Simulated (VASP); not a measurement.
Here is a VASP 6.6.1 calculation.

Contents of INCAR:

```
PREC     = Accurate       # precision mode
ENCUT    = 520            # plane-wave cutoff, eV
EDIFF    = 1E-6           # SCF threshold, eV
ISMEAR   = 0              # smearing method
SIGMA    = 0.15           # smearing width, eV
LREAL    = F              # projectors in reciprocal space
LASPH    = T              # aspherical terms in the spheres
NELM     = 100            # most SCF steps
ALGO     = Fast           # electronic algorithm
ISIF     = 2              # what is computed and relaxed
LWAVE    = F              # write WAVECAR
LCHARG   = T              # write CHGCAR
GGA      = PS             # functional
LELF     = T              # ELF
LVHAR    = T            
NBANDS   = 34             # bands
```

Contents of KPOINTS:

```
regular mesh
0
Gamma
  12 12 12
```

The input POSCAR:

```
CoW3
1.0
    3.8582449849      0.0000000000      0.0000000000
    0.0000000000      3.8582449849      0.0000000000
    0.0000000000      0.0000000000      3.8582449849
Co W
1 3
Direct
    0.0000000000      0.0000000000      0.0000000000
    0.0000000000      0.5000000000      0.4688977759
    0.5000000000      0.0000000000      0.5000000000
    0.5000000000      0.5000000000      0.0000000000
```

Potentials or basis: VASP PAW PBE potentials, release 64 (Co, W_sv).

Launch:

```sh
$ cat potpaw_PBE.64/Co/POTCAR potpaw_PBE.64/W_sv/POTCAR > POTCAR
$ mpirun -np 1 vasp_std > vasp.out
```

(1) What does it give for the band gap on the k mesh?

(2) Estimate the pressure.

Results:

(1) zero (an odd number of electrons rules out a gap without spin polarisation).

(2) 1.6 GPa.

Caveat: the cell differs from its parent crystal (atom 2 (W) moved -0.120 Å along Cartesian [0 0 1]); the PAW data sets were made with another functional, which shifts forces and pressure a little; spin-orbit coupling is left out, which moves the levels of the heavy elements; the run has no spin polarisation.

Timing: the PBEsol single point behind this (4 atoms in its input) took 9.6 min on one MPI rank of Intel Xeon 8259CL. The host was shared with other jobs.
